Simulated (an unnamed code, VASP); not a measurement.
**Two plane-wave programs on Ti2Te3Pt**

File INCAR:

```
SYSTEM = Ti2Te3Pt
PREC = Accurate ; ENCUT = 520
EDIFF = 1E-6 ; ISMEAR = 0
SIGMA = 0.1 ; LREAL = .FALSE.
LASPH = .TRUE. ; NELM = 150
ALGO = Normal ; ISIF = 2
LWAVE = .FALSE. ; LCHARG = .FALSE.
ISPIN = 2 ; MAGMOM = 1 1 0 0 0 0
LORBIT = 11 ; LMAXMIX = 4
GGA = PE ; NBANDS = 39
```

The input KPOINTS:

```
Automatic mesh
0
G
  3 3 6
  0 0 0
```

POSCAR

```
Ti2Te3Pt
1.0
    7.0931492393      0.0000000000      0.0000000000
   -3.5465746197      6.1428474341      0.0000000000
    0.0000000000      0.0000000000      3.6337548361
Ti Te Pt
2 3 1
Direct
    0.3333333333      0.6666666667      0.0000000000
    0.6666666667      0.3333333333      0.0000000000
    0.5000000000      0.0000000000      0.5000000000
    0.5000000000      0.5000000000      0.5000000000
    0.0000000000      0.5000000000      0.5000000000
    0.0000000000      0.0000000000      0.0000000000
```

Input for the unnamed code:

```yaml
crystal:
  lattice:
    - [7.0931492393, 0.0, 0.0]
    - [-3.5465746197, 6.1428474341, 0.0]
    - [0.0, 0.0, 3.6337548361]
  atoms:
    - { symbol: Ti, position: [0.3333333333, 0.6666666667, 0.0], spin: 1.0 }
    - { symbol: Ti, position: [0.6666666667, 0.3333333333, 0.0], spin: 1.0 }
    - { symbol: Te, position: [0.5, 0.0, 0.5] }
    - { symbol: Te, position: [0.5, 0.5, 0.5] }
    - { symbol: Te, position: [0.0, 0.5, 0.5] }
    - { symbol: Pt, position: [0.0, 0.0, 0.0] }
basis:
  ecutwfc: 420
kpoints:
  mp_grid: { grid: [3, 3, 6] }
hamiltonian:
  xc: pbe
scf:
  occupations: { method: gaussian, width: 0.1 }
  lower_state_search: "off"
output:
  forces: true
  stress: true
  eigenvalues: true
  populations: true
magnetization:
  spin_polarized: true
```

Change from the starting cell: species swapped into the ErB2Rh3 type (P6/mmm, No. 191).

Alike in both runs: task single point; functional PBE; k mesh 3 × 3 × 6; occupations gaussian, width 0.1 eV; collinear spin.

|  | VASP | unnamed code |
| --- | --- | --- |
| version | VASP 6.6.1 | unnamed code |
| potentials or method | VASP PAW PBE potentials, release 64 (Ti_sv, Te, Pt) | scalar-relativistic, plane waves, PAW |
| plane-wave cutoff (eV) | 520 | 420 |
| valence electrons in the cell | 52 | 90 |

|  | VASP | unnamed code | unnamed code less VASP |
| --- | --- | --- | --- |
| gap on the k mesh at the Fermi level (eV) | none | none | - |
| pressure (GPa) | 0.3 | 0.6 | +0.37 |
| traceless stress, the component that is largest in VASP (GPa) | -0.17 | -0.52 | -0.348 |
| net moment per atom (μB) | 0.00 | 0.16 | +0.158 |
| size of the moment on the site where the two differ most (μB) | 0.00 | 0.50 | +0.503 |

The net moments are unlike, so the other rows may belong to different states. Site moments also hang on the region over which each program counts them. A gap of «none» marks a metal or a gap that the smearing closes. VASP's potentials hold 52 valence electrons a cell and the unnamed code's 90, so a difference there can come from the potentials and not from the codes.

Spin-orbit coupling is off throughout.

Cost of the runs:

- unnamed code: 26 s of wall time on 1 thread of an Arm Neoverse V2, started by `dft run input.yaml --threads 1 --pin off --max-ram 2560MiB --backend cpu --events-out ev --progress --plain --runs-dir out`.

Each run was timed once on a host shared with other jobs, which can slow it. A time includes anything else that the run computed. The unnamed code was a development build.
